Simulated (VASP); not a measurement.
Crystal: BiSbS4.

```
CELL_PARAMETERS angstrom
0.00000 4.37494 4.37494
4.37494 0.00000 4.37494
4.37494 4.37494 0.00000
ATOMIC_POSITIONS crystal
Sb 0.75000 0.75000 0.75000
Bi 0.00000 0.00000 0.00000
S 0.87481 0.37506 0.37506
S 0.37506 0.37506 0.37506
S 0.37506 0.87481 0.37506
S 0.37506 0.37506 0.87481
```

The cell was generated, and may not be a known phase.

* Program: VASP 6.6.1
* Task: relaxation of cell and atoms
* Functional: PBE
* Potentials or basis: VASP PAW PBE potentials, release 64 (Sb, Bi_d, S)
* Cutoff: 500 eV
* k mesh: 3 × 3 × 3
* Occupations: gaussian, width 0.15 eV
* Spin: no spin polarisation

At the start: pressure -11.2 GPa; volume 27.91 Å³/atom.

Problem. Where does the relaxation end?

Solution. Over 3 steps the energy falls by 406.0 meV/atom and the volume is 19.76 Å³/atom (-29.2 %); space group F-43m (No. 216, to 0.1 Å) before and after.

Step by step:
| step | energy change (eV) | largest force (eV/Å) | pressure (GPa) | volume (Å³) |
| --- | --- | --- | --- | --- |
| 1 | 0.0000 | 0.0085 | -11.23 | 167.47 |
| 2 | -2.3669 | 0.0646 | -3.38 | 124.38 |
| 3 | -2.4361 | 0.0788 | -0.27 | 118.54 |

Final structure:
```
Sb Bi S
1.0
     0.00000    3.89888    3.89888
     3.89888    0.00000    3.89888
     3.89888    3.89888    0.00000
Sb Bi S
1 1 4
Cartesian
  5.8483 5.8483 5.8483
  0.0000 0.0000 0.0000
  2.9249 4.8729 4.8729
  2.9249 2.9249 2.9249
  4.8729 2.9249 4.8729
  4.8729 4.8729 2.9249
```

Caveat: the k points lie up to 0.47 Å⁻¹ apart in the final cell, too coarse for converged energies and pressures of a metal; the volume moved by over 15 % at a fixed basis, so the end points are rough; the relaxation stopped at a loose force limit of 0.08 eV/Å, so its end isn't a converged minimum.

Time and hardware: the PBE cell relaxation behind this (6 atoms in its input) took 81 s on one MPI rank of Intel Xeon 8481C. Command: `mpirun -np 1 vasp_std > vasp.out`. The host was shared, so the time is rough.
